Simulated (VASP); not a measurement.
# FrBr (Fm-3m) in VASP: notebook

Runs on FrBr. Level: PBEsol. Tasks: electric field gradients, vibrations by perturbation theory.

Everything below comes from runs of VASP 6.6.1. Logs are shortened: lines on timing, memory, paths and dates and some standing lists are left out, and cuts for length are marked.

**1. The cell of the first run**

Symmetry: Fm-3m, No. 225, cubic system. The conventional cell has a = 7.336 Å, b = 7.336 Å, c = 7.336 Å, α = 90.00°, β = 90.00°, γ = 90.00°. Fr (site symmetry m-3m) has 6 Br at 3.67 Å within 4.8 Å. Br (site symmetry m-3m) has 6 Fr at 3.67 Å within 4.8 Å.

**2. Electric field gradients, PBEsol**

The input, INCAR:

```
SYSTEM = FrBr
ALGO = Normal
EDIFF = 1E-8
ENCUT = 400
GGA = PS
GGA_COMPAT = .FALSE.
ISIF = 2
ISMEAR = 0
LASPH = .TRUE.
LCHARG = .FALSE.
LEFG = .TRUE.
LREAL = .FALSE.
LWAVE = .FALSE.
NBANDS = 15
NELM = 120
PREC = Accurate
SIGMA = 0.05
```

The input, KPOINTS:

```
k-points
0
G
  6 6 6
  0 0 0
```

The input, POSCAR:

```
FrBr
1.0
    0.0000000000      3.6679460078      3.6679460078
    3.6679460078      0.0000000000      3.6679460078
    3.6679460078      3.6679460078      0.0000000000
Fr Br
1 1
Direct
    0.5000000000      0.5000000000      0.5000000000
    0.0000000000      0.0000000000      0.0000000000
```

Potentials or basis: VASP PAW PBE potentials, release 64 (Fr_sv, Br).

Launch:

```
$ cat potpaw_PBE.64/Fr_sv/POTCAR potpaw_PBE.64/Br/POTCAR > POTCAR
$ mpirun -np 1 vasp_std > vasp.out
```

OUTCAR:

```text
SYSTEM = FrBr
   EDIFF = 1E-8
   ENCUT = 400
   GGA = PS
   ISIF = 2
   ISMEAR = 0
   LASPH = .TRUE.
   LREAL = .FALSE.
   NELM = 120
   PREC = Accurate

 ion  position               nearest neighbor table
   1  0.500  0.500  0.500-
   2  0.000  0.000  0.000-

  LATTYP: Found a face centered cubic cell.
 ALAT       =     7.3358920156

  Lattice vectors:

 A1 = (   0.0000000000,   3.6679460078,   3.6679460078)
 A2 = (   3.6679460078,   0.0000000000,   3.6679460078)
 A3 = (   3.6679460078,   3.6679460078,   0.0000000000)

Analysis of symmetry for initial positions (statically):
=====================================================================
 Subroutine PRICEL returns:
 Original cell was already a primitive cell.

 Routine SETGRP: Setting up the symmetry group for a
 face centered cubic supercell.

 Subroutine GETGRP returns: Found 48 space group operations
 (whereof 48 operations were pure point group operations)
 out of a pool of 48 trial point group operations.

The static configuration has the point symmetry O_h .

Analysis of symmetry for dynamics (positions and initial velocities):
=====================================================================
 Subroutine PRICEL returns:
 Original cell was already a primitive cell.

 Routine SETGRP: Setting up the symmetry group for a
 face centered cubic supercell.

 Subroutine GETGRP returns: Found 48 space group operations
 (whereof 48 operations were pure point group operations)
 out of a pool of 48 trial point group operations.

The dynamic configuration has the point symmetry O_h .

 Subroutine INISYM returns: Found 48 space group operations
 (whereof 48 operations are pure point group operations),
 and found     1 'primitive' translations

----------------------------------------------------------------------------------------

                                     Primitive cell

  volume of cell :      98.6958

  direct lattice vectors                    reciprocal lattice vectors
     0.000000000  3.667946008  3.667946008    -0.136316074  0.136316074  0.136316074
     3.667946008  0.000000000  3.667946008     0.136316074 -0.136316074  0.136316074
     3.667946008  3.667946008  0.000000000     0.136316074  0.136316074 -0.136316074

[... 124 lines left out ...]

 val. band max:       -1.2444956869   @ k =   0.5000   0.5000   0.0000
 cond. band min:       2.5525598372   @ k =   0.0000   0.0000   0.0000
 fundamental gap:      3.7970555240
 Fermi energy:        -0.9595400432

 k-point     1 :       0.0000    0.0000    0.0000
  band No.  band energies     occupation
      1     -22.5963      2.00000
      2     -13.4043      2.00000
      3      -6.3142      2.00000
      4      -6.3142      2.00000
      5      -6.3142      2.00000
      6      -1.3342      2.00000
      7      -1.3342      2.00000
      8      -1.3342      2.00000
      9       2.5526      0.00000
     10       5.1734      0.00000
     11       5.1734      0.00000
     12       5.1734      0.00000
     13       6.1000      0.00000
     14       6.1000      0.00000
[... 257 lines left out ...]
      2     -13.4021      2.00000
      3      -6.7215      2.00000
      4      -6.5798      2.00000
      5      -6.3790      2.00000
      6      -1.6803      2.00000
      7      -1.2879      2.00000
      8      -1.2690      2.00000
      9       4.3030      0.00000
     10       5.8351      0.00000
     11       5.9154      0.00000
     12       6.8045      0.00000
     13       7.9954      0.00000
     14       8.8453      0.00000
     15       9.1905      0.00000

------------------------ aborting loop because EDIFF is reached ----------------------------------------

  FORCE on cell =-STRESS in cart. coord.  units (eV):
  Direction    XX          YY          ZZ          XY          YZ          ZX
  --------------------------------------------------------------------------------------
  -------------------------------------------------------------------------------------
  Total       -0.0396275     -0.0396275     -0.0396275      0.0000000      0.0000000      0.0000000
  in kB       -0.6432926     -0.6432926     -0.6432926      0.0000000      0.0000000      0.0000000
  external PRESSURE =      -0.6432926 kB  Pullay stress =       0.0000000 kB

 VOLUME and BASIS-vectors are now :
 -----------------------------------------------------------------------------
  energy-cutoff  :      400.00
  volume of cell :       98.70
      direct lattice vectors                 reciprocal lattice vectors
     0.000000000  3.667946008  3.667946008    -0.136316074  0.136316074  0.136316074
     3.667946008  0.000000000  3.667946008     0.136316074 -0.136316074  0.136316074
     3.667946008  3.667946008  0.000000000     0.136316074  0.136316074 -0.136316074

 POSITION                                       TOTAL-FORCE (eV/Angst)
 -----------------------------------------------------------------------------------
      3.66795      3.66795      3.66795         0.000000      0.000000     -0.000000
      0.00000      0.00000      0.00000         0.000000     -0.000000      0.000000
 -----------------------------------------------------------------------------------
    total drift:                                0.000000      0.000000      0.000000

  FREE ENERGIE OF THE ION-ELECTRON SYSTEM (eV)
  ---------------------------------------------------
  free  energy   TOTEN  =        -6.1105172067 eV

  energy  without entropy=       -6.1105172067  energy(sigma->0) =       -6.11051721

 Electric field gradients (V/A^2)
---------------------------------------------------------------------
 ion       V_xx      V_yy      V_zz      V_xy      V_xz      V_yz
---------------------------------------------------------------------
   1       0.000    -0.000     0.000     0.000     0.000     0.000
   2       0.000     0.000     0.000     0.000     0.000     0.000
---------------------------------------------------------------------

 Electric field gradients after diagonalization (V/A^2)
 (convention: |V_zz| > |V_xx| > |V_yy|)
----------------------------------------------------------------------
 ion       V_xx      V_yy      V_zz     asymmetry (V_yy - V_xx)/ V_zz
----------------------------------------------------------------------
   1      -0.000    -0.000     0.000       0.000
   2      -0.000    -0.000     0.000       0.000
----------------------------------------------------------------------

           NMR quadrupolar parameters

 Cq : quadrupolar parameter    Cq=e*Q*V_zz/h
 eta: asymmetry parameters     (V_yy - V_xx)/ V_zz
 Q  : nuclear electric quadrupole moment in mb (millibarn)
----------------------------------------------------------------------
 ion       Cq(MHz)       eta       Q (mb)
----------------------------------------------------------------------
   1       0.000       0.000       1.000
   2       0.000       0.000       1.000
----------------------------------------------------------------------
```

OSZICAR:

```text
N       E                     dE             d eps       ncg     rms          rms(c)
DAV:   1     0.788279586697E+02    0.78828E+02   -0.50184E+03   480   0.689E+02
DAV:   2     0.812070245259E+00   -0.78016E+02   -0.70162E+02   720   0.150E+02
DAV:   3    -0.615474387064E+01   -0.69668E+01   -0.69328E+01   634   0.460E+01
DAV:   4    -0.639634790557E+01   -0.24160E+00   -0.24157E+00   785   0.714E+00
DAV:   5    -0.639741174623E+01   -0.10638E-02   -0.10638E-02   655   0.475E-01    0.258E+00
DAV:   6    -0.612385041826E+01    0.27356E+00   -0.31498E-01   578   0.273E+00    0.118E+00
DAV:   7    -0.609611032295E+01    0.27740E-01   -0.16095E-01   592   0.181E+00    0.105E+00
DAV:   8    -0.610269370856E+01   -0.65834E-02   -0.96561E-03   689   0.505E-01    0.718E-01
DAV:   9    -0.610982644783E+01   -0.71327E-02   -0.73070E-03   501   0.527E-01    0.122E-01
DAV:  10    -0.611006057545E+01   -0.23413E-03   -0.12673E-04   722   0.547E-02    0.851E-02
DAV:  11    -0.611050350235E+01   -0.44293E-03   -0.47811E-04   501   0.114E-01    0.172E-02
DAV:  12    -0.611051162386E+01   -0.81215E-05   -0.85324E-06   730   0.147E-02    0.124E-02
DAV:  13    -0.611051696425E+01   -0.53404E-05   -0.75814E-06   522   0.146E-02    0.474E-03
DAV:  14    -0.611051715763E+01   -0.19338E-06   -0.22654E-07   608   0.255E-03    0.311E-03
DAV:  15    -0.611051722605E+01   -0.68424E-07   -0.53071E-08   585   0.131E-03    0.987E-04
DAV:  16    -0.611051721584E+01    0.10214E-07   -0.19253E-09   457   0.240E-04    0.587E-04
DAV:  17    -0.611051720673E+01    0.91071E-08   -0.10712E-09   401   0.188E-04
   1 F= -.61105172E+01 E0= -.61105172E+01  d E =-.310870E-17
```

Wall time 11 s (1 thread of Intel Xeon 6975P-C (Granite Rapids), shared host); peak memory 0.21 GiB.

Results:

```yaml
Free_energy: -6.1105 eV
Pressure: -0.1 GPa
Band_gap_on_the_k_mesh: 3.80 eV (least direct gap 3.89 eV)
Largest_electric_field_gradient_by_atom: under 0.05 V/Å² on every atom
```

Caveat: the PAW data sets were made with another functional, which shifts forces and pressure a little; spin-orbit coupling is left out, which moves the levels of the heavy elements. A k mesh can miss the band edges.

**3. Vibrations by perturbation theory, PBEsol**

The input, INCAR:

```
SYSTEM = FrBr
  PREC = Accurate
  ENCUT = 500
  EDIFF = 1E-8
  ISMEAR = 0
  SIGMA = 0.01
  LREAL = .False.
  LASPH = .True.
  NELM = 120
  ALGO = Normal
  ISIF = 2
  LWAVE = .False.
  LCHARG = .True.
  GGA = PS
  IBRION = 8
  NSW = 1
  LEPSILON = .True.
  GGA_COMPAT = .False.
```

The input, KPOINTS:

```
regular mesh
0
Gamma
  6 6 6
  0 0 0
```

POSCAR is that of step 2.

Potentials or basis: VASP PAW PBE potentials, release 64 (Fr_sv, Br).

Launch:

```
$ cat potpaw_PBE.64/Fr_sv/POTCAR potpaw_PBE.64/Br/POTCAR > POTCAR
$ mpirun -np 1 vasp_std > vasp.out
```

OUTCAR:

```text
SYSTEM = FrBr
   PREC = Accurate
   ENCUT = 500
   EDIFF = 1E-8
   ISMEAR = 0
   LREAL = .False.
   LASPH = .True.
   NELM = 120
   ISIF = 2
   GGA = PS
   IBRION = 8
   NSW = 1
   LEPSILON = .True.

 ion  position               nearest neighbor table
   1  0.500  0.500  0.500-
   2  0.000  0.000  0.000-

  LATTYP: Found a face centered cubic cell.
 ALAT       =     7.3358920156

  Lattice vectors:

 A1 = (   0.0000000000,   3.6679460078,   3.6679460078)
 A2 = (   3.6679460078,   0.0000000000,   3.6679460078)
 A3 = (   3.6679460078,   3.6679460078,   0.0000000000)

Analysis of symmetry for initial positions (statically):
=====================================================================
 Subroutine PRICEL returns:
 Original cell was already a primitive cell.

 Routine SETGRP: Setting up the symmetry group for a
 face centered cubic supercell.

 Subroutine GETGRP returns: Found 48 space group operations
 (whereof 48 operations were pure point group operations)
 out of a pool of 48 trial point group operations.

The static configuration has the point symmetry O_h .

Analysis of symmetry for dynamics (positions and initial velocities):
=====================================================================
 Subroutine PRICEL returns:
 Original cell was already a primitive cell.

 Routine SETGRP: Setting up the symmetry group for a
 face centered cubic supercell.

 Subroutine GETGRP returns: Found 48 space group operations
 (whereof 48 operations were pure point group operations)
 out of a pool of 48 trial point group operations.

The dynamic configuration has the point symmetry O_h .

 Subroutine INISYM returns: Found 48 space group operations
 (whereof 48 operations are pure point group operations),
 and found     1 'primitive' translations

----------------------------------------------------------------------------------------

                                     Primitive cell

  volume of cell :      98.6958

  direct lattice vectors                    reciprocal lattice vectors
     0.000000000  3.667946008  3.667946008    -0.136316074  0.136316074  0.136316074
     3.667946008  0.000000000  3.667946008     0.136316074 -0.136316074  0.136316074
     3.667946008  3.667946008  0.000000000     0.136316074  0.136316074 -0.136316074

  length of vectors
     5.187258990  5.187258990  5.187258990     0.236106366  0.236106366  0.236106366

  position of ions in fractional coordinates (direct lattice)
     0.500000000  0.500000000  0.500000000
[... 417 lines left out ...]
     0.00000 -0.00000 -0.00129           ( -0.00000  0.00000  0.00001)

 PIEZOELECTRIC TENSOR FIELD DIRECTION 3  (C/m^2)
 -----------------------------------------------------------------------------
     0.00000  0.00000  0.00000
     0.00000  0.00000 -0.00000
     0.00000 -0.00000 -0.00021

--------------------------------------- Ionic step        4  -------------------------------------------

------------------------ aborting loop because EDIFF is reached ----------------------------------------

[... ionic steps 5 to 6 ...]

--------------------------------------- Ionic step        7  -------------------------------------------

 Free energy of the ion-electron system (eV)
  ---------------------------------------------------
  ---------------------------------------------------
  free energy    TOTEN  =        -0.14789619 eV

  energy without entropy =       -0.14789619

------------------------ aborting loop because EDIFF is reached ----------------------------------------

 INTERNAL STRAIN TENSOR  FOR ION    2  DIRECTION 1   (eV/Angst):
 -----------------------------------------------------------------------------
    -0.00384 -0.00000  0.00000
     0.00000 -0.00234  0.00000
     0.00000  0.00000 -0.00234

 MACROSCOPIC STATIC DIELECTRIC TENSOR (including local field effects in DFT)
 ------------------------------------------------------
           2.758332    -0.000000     0.000000
          -0.000000     2.758332    -0.000000
           0.000000     0.000000     2.758332
 ------------------------------------------------------

 PIEZOELECTRIC TENSOR (including local field effects)  for field in x, y, z        (e  Angst)
          XX          YY          ZZ          XY          YZ          ZX
  --------------------------------------------------------------------------------
  x     0.00000     0.00000     0.00000     0.00000     0.00000     0.00000
  y     0.00000     0.00000     0.00000     0.00000     0.00000     0.00000
  z     0.00000     0.00000     0.00000     0.00000     0.00000     0.00000

 PIEZOELECTRIC TENSOR (including local field effects)  for field in x, y, z        (C/m^2)
          XX          YY          ZZ          XY          YZ          ZX
  --------------------------------------------------------------------------------
  x     0.00000     0.00000     0.00000     0.00000     0.00000     0.00000
  y     0.00000     0.00000     0.00000     0.00000     0.00000     0.00000
  z     0.00000     0.00000     0.00000     0.00000     0.00000     0.00000

 BORN EFFECTIVE CHARGES (including local field effects) (in |e|, cummulative output)
 ---------------------------------------------------------------------------------
 ion    1
    1     1.28371     0.00000     0.00000
    2     0.00000     1.28371     0.00000
    3     0.00000     0.00000     1.28371
 ion    2
    1    -1.28371     0.00000     0.00000
    2     0.00000    -1.28371     0.00000
    3     0.00000     0.00000    -1.28371

 INTERNAL STRAIN TENSOR FOR ION    2 for displacements in x,y,z  (eV/Angst):
          X           Y           Z          XY          YZ          ZX
  --------------------------------------------------------------------------------
  x     0.00000     0.00000     0.00000     0.00000     0.00000     0.00000
  y     0.00000     0.00000     0.00000     0.00000     0.00000     0.00000
  z     0.00000     0.00000     0.00000     0.00000     0.00000     0.00000

 SECOND DERIVATIVES (NOT SYMMETRIZED)
 ------------------------------------
               1X          1Y          1Z          2X          2Y          2Z
  1X    -0.919097    0.000000    0.000000    0.919097    0.000000    0.000000
  1Y     0.000000   -0.919097    0.000000    0.000000    0.919097    0.000000
  1Z     0.000000    0.000000   -0.919097    0.000000    0.000000    0.919097
  2X     0.909865    0.000000    0.000000   -0.909865    0.000000    0.000000
  2Y     0.000000    0.909865    0.000000    0.000000   -0.909865    0.000000
  2Z     0.000000    0.000000    0.909865    0.000000    0.000000   -0.909865

 Eigenvectors and eigenvalues of the dynamical matrix
 ----------------------------------------------------

   1 f  =    1.946845 THz    12.232387 2PiTHz   64.939754 cm-1     8.051500 meV
             X         Y         Z           dx          dy          dz
      3.667946  3.667946  3.667946     0.000000    0.000000   -0.515503
      0.000000  0.000000  0.000000     0.000000   -0.000000    0.856888
[... 21 lines left out ...]
   6 f/i=    0.004341 THz     0.027276 2PiTHz    0.144802 cm-1     0.017953 meV
             X         Y         Z           dx          dy          dz
      3.667946  3.667946  3.667946    -0.235267    0.609667   -0.554267
      0.000000  0.000000  0.000000    -0.141536    0.366775   -0.333447

--------------------------------------------------------------------------------------------------------

 MACROSCOPIC STATIC DIELECTRIC TENSOR IONIC CONTRIBUTION
 ------------------------------------------------------
           3.303847     0.000000     0.000000
           0.000000     3.303847    -0.000000
           0.000000    -0.000000     3.303847
 ------------------------------------------------------

 ELASTIC MODULI CONTR FROM IONIC RELAXATION (kBar)
 Direction    XX          YY          ZZ          XY          YZ          ZX
 --------------------------------------------------------------------------------
 XX           0.0000      0.0000      0.0000      0.0000      0.0000      0.0000
 YY           0.0000      0.0000      0.0000      0.0000      0.0000      0.0000
 ZZ           0.0000      0.0000      0.0000      0.0000      0.0000      0.0000
 XY           0.0000      0.0000      0.0000      0.0000      0.0000      0.0000
 YZ           0.0000      0.0000      0.0000      0.0000      0.0000      0.0000
 ZX           0.0000      0.0000      0.0000      0.0000      0.0000      0.0000
 --------------------------------------------------------------------------------

 PIEZOELECTRIC TENSOR IONIC CONTR  for field in x, y, z        (C/m^2)
          XX          YY          ZZ          XY          YZ          ZX
  --------------------------------------------------------------------------------
  x     0.00000     0.00000     0.00000     0.00000     0.00000     0.00000
  y     0.00000     0.00000     0.00000     0.00000     0.00000     0.00000
  z     0.00000     0.00000     0.00000     0.00000     0.00000     0.00000
```

OSZICAR:

```text
N       E                     dE             d eps       ncg     rms          rms(c)
DAV:   1     0.923411374809E+02    0.92341E+02   -0.58780E+03   384   0.104E+03
[... 266 lines left out ...]
RMM:   7    -0.147897565269E+00   -0.44388E-05    0.95560E-08  1268   0.154E-03    0.675E-04
RMM:   8    -0.147896149152E+00    0.14161E-05    0.67712E-07  1204   0.125E-03    0.103E-04
RMM:   9    -0.147896269207E+00   -0.12005E-06    0.56157E-07  1594   0.350E-04    0.485E-05
RMM:  10    -0.147896256730E+00    0.12477E-07    0.35275E-07  1308   0.137E-04    0.207E-05
RMM:  11    -0.147896170449E+00    0.86281E-07   -0.55979E-08  1618   0.492E-05    0.156E-05
RMM:  12    -0.147896193951E+00   -0.23502E-07   -0.20150E-07  1487   0.175E-05    0.287E-06
RMM:  13    -0.147896192368E+00    0.15829E-08   -0.23798E-09  1573   0.681E-06    0.246E-06
 Linear response finished
```

Wall time 4.4 min (1 thread of Intel Xeon 6975P-C (Granite Rapids), shared host); peak memory 0.37 GiB.

Results:

| Quantity | Value |
| --- | --- |
| Electronic dielectric tensor (diagonal) | 2.76 |
| Born charges (mean of the diagonal) | Fr +1.28; Br -1.28 e |
| Highest phonon frequency at Γ, LO-TO splitting left out | 65 cm⁻¹ |

Phonon frequencies in cm⁻¹ (negative: imaginary):
| q point | frequencies |
| --- | --- |
| (0.000, 0.000, 0.000) | 0 0 0 65 65 65 |

Electronic dielectric tensor:
```
2.76 0.00 0.00
0.00 2.76 0.00
0.00 0.00 2.76
```

Born effective charge tensors (e):
atom 1, Fr
```
1.28 0.00 0.00
0.00 1.28 0.00
0.00 0.00 1.28
```
atom 2, Br
```
-1.28  0.00  0.00
 0.00 -1.28  0.00
 0.00  0.00 -1.28
```

Caveat: the PAW data sets were made with another functional, which shifts forces and pressure a little; spin-orbit coupling is left out, which moves the levels of the heavy elements.
